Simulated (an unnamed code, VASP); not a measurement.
# Two plane-wave programs on BAsH6

```
CELL_PARAMETERS angstrom
10.80000 0.00000 0.00000
0.00000 11.10000 0.00000
0.00000 0.00000 11.40000
ATOMIC_POSITIONS crystal
B 0.42845 0.43039 0.56778
As 0.53872 0.53766 0.46333
H 0.50433 0.37361 0.62307
H 0.37010 0.50423 0.62306
H 0.37011 0.37361 0.49588
H 0.47850 0.62495 0.37834
H 0.62843 0.47909 0.37832
H 0.62843 0.62496 0.52036
```

Alike in both runs: functional PBE; k mesh 1 × 1 × 1; occupations gaussian, width 0.05 eV; no spin polarisation.

The unnamed code relaxed the structure, and its values are those at the end. VASP's run is a single point on that final structure, the one shown.

|  | VASP | unnamed code |
| --- | --- | --- |
| version | VASP 6.6.1 | unnamed code |
| potentials or method | VASP PAW PBE potentials, release 64 (B, As, H) | scalar-relativistic, plane waves, PAW |
| plane-wave cutoff (eV) | 520 | 420 |
| valence electrons in the cell | 14 | 24 |

```tsv
	VASP	unnamed code	unnamed code less VASP
gap on the k mesh at the Fermi level (eV)	6.01	6.02	+0.002
rms of the force components (eV/Å)	0.038	0.004	-0.0333
```

VASP's potentials hold 14 valence electrons a cell and the unnamed code's 24, so a difference there can come from the potentials and not from the codes. The unnamed code's warnings: xc potential rough in thin density.

How long it took:

|  | unnamed code | VASP |
| --- | --- | --- |
| wall time | 7.5 s | not given |
| run on | 4 threads | 1 core |
| processor | Arm Neoverse V1 | Intel Xeon 6975P-C (Granite Rapids) |
| launch command | `dft run input.yaml --threads 4 --pin off --max-ram 11264MiB --backend cpu --events-out ev --progress --plain --runs-dir out` | `mpirun -np 1 vasp_gam > vasp.out` |

Each run was timed once on a host shared with other jobs, which can slow it. The unnamed code's time covers its whole relaxation, of 5 steps. The unnamed code was a development build.
